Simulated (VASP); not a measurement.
Write the native input for VASP 6.6.1 that does the following.

- Task: single point
- Functional: RPBE
- Potentials or basis: VASP PAW PBE potentials, release 64 (Si)
- Cutoff: 520 eV
- k mesh: 15 × 15 × 10
- Occupations: fermi-dirac, width 0.1 eV
- Spin: no spin polarisation
- Dipole correction: no
- Further INCAR settings: ALGO = Normal; EDIFF = 1e-06; NBANDS = 11

The structure of Si lies in POSCAR:

```
Si
1.0
   -2.3786684103      2.3797434882      1.3184590659
    2.3797434882     -2.3786684103      1.3184590659
    2.3812301622      2.3812301622     -1.3164900588
Si
2
Direct
    0.9999999129      0.0000000871      0.0000000000
    0.7500000871      0.2499999129      0.5000000000
```

One way to write it, as run:

INCAR

```
SYSTEM = Si
PREC = Accurate
ENCUT = 520
EDIFF = 1E-6
ISMEAR = -1
SIGMA = 0.1
LREAL = .False.
LASPH = .True.
NELM = 60
ALGO = Normal
ISIF = 2
LWAVE = .False.
LCHARG = .True.
GGA = RP
LELF = .True.
LVHAR = .True.
NBANDS = 11
```

KPOINTS

```
Automatic mesh
0
Gamma
  15 15 10
  0 0 0
```

Potentials or basis: VASP PAW PBE potentials, release 64 (Si).

The run is started by

```console
$ cat potpaw_PBE.64/Si/POTCAR > POTCAR
$ mpirun -np 1 vasp_std > vasp.out
```

It gave:

The pressure is 4.3 GPa and the band gap on the k mesh is zero (bands 4 and 5 overlap by 6.62 eV).

Caveat: the cell stands under pressure; the PAW data sets were made with another functional, which shifts forces and pressure a little.

Wall time 4.7 min on 1 thread of Oxide Virtual Turin-like Processor, on a shared host, peak memory 0.23 GiB.
